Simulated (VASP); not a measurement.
# LaF (R-3m) in VASP: single point with PBE

Aim: the single point of LaF with PBE.

Everything below comes from runs of VASP 6.6.1. Logs are shortened: lines on timing, memory, paths and dates and some standing lists are left out, and cuts for length are marked.

## Step 1: The cell of the first run

It takes space group R-3m (No. 166, trigonal). Conventional cell: a = 3.764 Å, b = 3.764 Å, c = 25.321 Å, α = 90.00°, β = 90.00°, γ = 120.00°. Within 3.6 Å of La (site symmetry 3m) lie 3 F at 2.67 Å and 3 La at 3.51 Å. Within 3.5 Å of F (site symmetry 3m) lie 3 La at 2.67 Å and 3 F at 3.37 Å.

## Step 2: Single point, PBE

INCAR

```
ALGO = Normal
EDIFF = 1E-6
ENCUT = 600
GGA = PE
GGA_COMPAT = F
ISIF = 2
ISMEAR = -1
LASPH = T
LCHARG = F
LMAXMIX = 6
LREAL = F
LWAVE = F
NBANDS = 26
NELM = 200
PREC = Accurate
SIGMA = 0.1029
```

KPOINTS

```
k-points
0
Gamma
  10 10 10
```

POSCAR

```
LaF
1.0
    3.7643280000      0.0000000000      0.0000000000
   -1.8821640000      3.2600070000      0.0000000000
   -1.8821640000      1.0866690000      8.4402110000
La F
2 2
Direct
    0.2210100000      0.7789900000      0.6630300000
    0.7789900000      0.2210100000      0.3369700000
    0.3843000000      0.6157000000      0.1529000000
    0.6157000000      0.3843000000      0.8471000000
```

Potentials or basis: VASP PAW PBE potentials, release 64 (La, F).

Run with:

```bash
cat potpaw_PBE.64/La/POTCAR potpaw_PBE.64/F/POTCAR > POTCAR
mpirun -np 1 vasp_std > vasp.out
```

OUTCAR:

```text
EDIFF = 1E-6
   ENCUT = 600
   GGA = PE
   ISIF = 2
   ISMEAR = -1
   LASPH = T
   LREAL = F
   NELM = 200
   PREC = Accurate

 ion  position               nearest neighbor table
   1  0.221  0.779  0.663-   4 2.67   4 2.67   4 2.67   2 3.51   2 3.51   2 3.51
   2  0.779  0.221  0.337-   3 2.67   3 2.67   3 2.67   1 3.51   1 3.51   1 3.51
   3  0.384  0.616  0.153-   2 2.67   2 2.67   2 2.67
   4  0.616  0.384  0.847-   1 2.67   1 2.67   1 2.67

  LATTYP: Found a trigonal (rhomboedric) cell.
 ALAT       =     8.7155355422
 COS(alpha) =     0.9067266771

  Lattice vectors:

 A1 = (   0.0000000000,  -2.1733380000,   8.4402110000)
 A2 = (   1.8821640000,   1.0866690000,   8.4402110000)
 A3 = (  -1.8821640000,   1.0866690000,   8.4402110000)

Analysis of symmetry for initial positions (statically):
=====================================================================
 Subroutine PRICEL returns:
 Original cell was already a primitive cell.

 Routine SETGRP: Setting up the symmetry group for a
 trigonal (rhombohedral) supercell.

 Subroutine GETGRP returns: Found 12 space group operations
 (whereof 12 operations were pure point group operations)
 out of a pool of 12 trial point group operations.

The static configuration has the point symmetry D_3d.

Analysis of symmetry for dynamics (positions and initial velocities):
=====================================================================
 Subroutine PRICEL returns:
 Original cell was already a primitive cell.

 Routine SETGRP: Setting up the symmetry group for a
 trigonal (rhombohedral) supercell.

 Subroutine GETGRP returns: Found 12 space group operations
 (whereof 12 operations were pure point group operations)
 out of a pool of 12 trial point group operations.

The dynamic configuration has the point symmetry D_3d.

 Subroutine INISYM returns: Found 12 space group operations
 (whereof 12 operations are pure point group operations),
 and found     1 'primitive' translations

----------------------------------------------------------------------------------------

                                     Primitive cell

  volume of cell :     103.5760

[... 86 lines left out ...]
   ISPIN  =      1    spin polarized calculation?
   LNONCOLLINEAR =      F non collinear calculations
   LSORBIT =      F    spin-orbit coupling
   LASPH  =      T    aspherical Exc in radial PAW
   ENCUT  =  600.0 eV  44.10 Ry    6.64 a.u.   7.52  7.52 17.41*2*pi/ulx,y,z
   NELM   =    200;   NELMIN=  2; NELMDL= -5     # of ELM steps
   EDIFF  = 0.1E-05   stopping-criterion for ELM
   LREAL  =      F    real-space projection
   EDIFFG = 0.1E-04   stopping-criterion for IOM
   NSW    =      0    number of steps for IOM
   IBRION =     -1    ionic relax: 0-MD 1-quasi-New 2-CG
   NFREE  =      0    steps in history (QN), initial steepest desc. (CG)
   ISIF   =      2    stress and relaxation
   ISYM   =      2    0-nonsym 1-usesym 2-fastsym
   POTIM  = 0.5000    time-step for ionic-motion
   TEBEG  =    0.0;   TEEND  =   0.0 temperature during run
   PSTRESS=    0.0 pullay stress
   NELECT =      36.0000    total number of electrons
   NUPDOWN=      -1.0000    fix difference up-down
   EMIN   =  10.00;   EMAX   =-10.00  energy-range for DOS
   EFERMI =   0.00;   METHOD = LEGACY
   ISMEAR =    -1;   SIGMA  =   0.10  broadening in eV -4-tet -1-fermi 0-gaus
   EFERMI_NEDOS =   21; number of points for ismear=-14 and -15
   IALGO  =     38    algorithm
   IMIX   =      4    mixing-type and parameters
     AMIX     =   0.40;   BMIX     =  1.00
     AMIX_MAG =   1.60;   BMIX_MAG =  1.00
  volume/ion in A,a.u.               =      25.89       174.74
  Fermi-wavevector in a.u.,A,eV,Ry     =   1.151037  2.175144 18.026167  1.324886
  Thomas-Fermi vector in A             =   2.287697
   LORBIT       =      0    0 simple, 1 ext, 2 COOP (PROOUT), +10 PAW based schemes
   GGA     = PE    functional components
   LHFCALC =     F    Hartree Fock is set to
   AEXX    =    0.0000 exact exchange contribution
   IVDW    =     0    specifies the selected vdW correction
   LEPSILON=     F    determine dielectric tensor
   LRPA    =     F    only Hartree local field effects (RPA)
 non-spin polarized calculation
  energy-cutoff  :      600.00
  volume of cell :      103.58
 maximum number of plane-waves:      3485
   NGX = 15   NGY = 15   NGZ = 35

 number of electron      36.0000012 magnetization

 Free energy of the ion-electron system (eV)
  ---------------------------------------------------
  ext. energy  EPLUGINS =         0.00000000
  ---------------------------------------------------
  free energy    TOTEN  =       -22.44864416 eV

  energy without entropy =      -22.26778568  energy(sigma->0) =      -22.35821492

 E-fermi :   5.3808     XC(G=0):  -8.7548

 val. band max:        5.3786088394   @ k =   0.5000   0.1000  -0.0000
 cond. band min:       5.3824757140   @ k =   0.1000   0.2000   0.1000
 fundamental gap:      0.0038668745
 Fermi energy:         5.3807913426

 k-point     1 :       0.0000    0.0000    0.0000
  band No.  band energies     occupation
      1     -27.6857      2.00000
      2     -27.4857      2.00000
      3     -18.0889      2.00000
      4     -18.0215      2.00000
      5     -11.7079      2.00000
      6     -10.8779      2.00000
[... 685 lines left out ...]
     25       7.1923      0.00000
     26       7.4675      0.00000

 [... further k-points ...]

------------------------ aborting loop because EDIFF is reached ----------------------------------------

  FORCE on cell =-STRESS in cart. coord.  units (eV):
  Direction    XX          YY          ZZ          XY          YZ          ZX
  --------------------------------------------------------------------------------------
  -------------------------------------------------------------------------------------
  Total       -0.5084080     -0.5084090     -3.5384906      0.0000000     -0.0000000      0.0000000
  in kB       -7.8643643     -7.8643804    -54.7355315      0.0000000     -0.0000000      0.0000000
  external PRESSURE =     -23.4880921 kB  Pullay stress =       0.0000000 kB

 VOLUME and BASIS-vectors are now :
 -----------------------------------------------------------------------------
  energy-cutoff  :      600.00
  volume of cell :      103.58
      direct lattice vectors                 reciprocal lattice vectors
     3.764328000  0.000000000  0.000000000     0.265651665  0.153373904  0.039493483
    -1.882164000  3.260007000  0.000000000     0.000000000  0.306747808 -0.039493483
    -1.882164000  1.086669000  8.440211000     0.000000000  0.000000000  0.118480450

 POSITION                                       TOTAL-FORCE (eV/Angst)
 -----------------------------------------------------------------------------------
     -1.88216      3.26001      5.59611         0.000000      0.000000      2.112609
      1.88216      1.08667      2.84410         0.000000     -0.000000     -2.112609
      0.00000      2.17334      1.29051         0.000000      0.000000      1.499780
     -0.00000      2.17334      7.14970        -0.000000     -0.000000     -1.499780
 -----------------------------------------------------------------------------------
    total drift:                                0.000000      0.000000      0.000000

  FREE ENERGIE OF THE ION-ELECTRON SYSTEM (eV)
  ---------------------------------------------------
  free  energy   TOTEN  =       -22.4486441632 eV

  energy  without entropy=      -22.2677856772  energy(sigma->0) =      -22.35821492
```

OSZICAR:

```text
N       E                     dE             d eps       ncg     rms          rms(c)
DAV:   1     0.491907360248E+03    0.49191E+03   -0.15541E+04  6096   0.222E+03
DAV:   2     0.946981575397E+02   -0.39721E+03   -0.38019E+03  8808   0.335E+02
DAV:   3    -0.989516075164E+01   -0.10459E+03   -0.10149E+03 10258   0.216E+02
DAV:   4    -0.226878192290E+02   -0.12793E+02   -0.12078E+02 11090   0.677E+01
DAV:   5    -0.237194662723E+02   -0.10316E+01   -0.99932E+00 10012   0.181E+01    0.747E+00
DAV:   6    -0.224521931983E+02    0.12673E+01   -0.91801E+00  9662   0.164E+01    0.370E+00
DAV:   7    -0.224445242721E+02    0.76689E-02   -0.10560E+00 11152   0.909E+00    0.188E+00
DAV:   8    -0.224408564925E+02    0.36678E-02   -0.21484E-01  9720   0.320E+00    0.535E-01
DAV:   9    -0.224469231833E+02   -0.60667E-02   -0.40592E-02 10872   0.183E+00    0.188E-01
DAV:  10    -0.224483205424E+02   -0.13974E-02   -0.41891E-03 10440   0.476E-01    0.962E-02
DAV:  11    -0.224485796583E+02   -0.25912E-03   -0.25208E-03 11648   0.322E-01    0.634E-02
DAV:  12    -0.224486378916E+02   -0.58233E-04   -0.97811E-04  9016   0.182E-01    0.241E-02
DAV:  13    -0.224486427523E+02   -0.48606E-05   -0.90331E-05 11272   0.915E-02    0.619E-03
DAV:  14    -0.224486445359E+02   -0.17837E-05   -0.19753E-05  9456   0.243E-02    0.592E-03
DAV:  15    -0.224486441632E+02    0.37277E-06   -0.64762E-06  8440   0.171E-02
   1 F= -.22448644E+02 E0= -.22358215E+02  d E =-.180858E+00
```

stdout:

```text
POSCAR found type information on POSCAR LaF
 POSCAR found :  2 types and       4 ions
 scaLAPACK will be used
 LDA part: xc-table for (Slater+PW92), standard interpolation
 POSCAR, INCAR and KPOINTS ok, starting setup
 FFT: planning ... GRIDC
 FFT: planning ... GRID_SOFT
 FFT: planning ... GRID
 WAVECAR not read
 entering main loop
```

It took 14 min on 1 thread of Intel Xeon 8259CL, shared host; peak memory 0.52 GiB.

Results:

- Free energy: -22.4486 eV
- Pressure: -2.3 GPa
- Largest force: 2.113 eV/Å
- Band gap on the k mesh: zero (bands 18 and 19 overlap by 0.25 eV)

Forces in eV/Å, atoms in the order of the input:
```
La   0.000  0.000  2.113
La   0.000  0.000 -2.113
F    0.000  0.000  1.500
F    0.000  0.000 -1.500
```

Caveat: spin-orbit coupling is left out, which moves the levels of the heavy elements; forces of over 1 eV/Å act on the atoms, so gaps and moduli don't describe the material at rest.
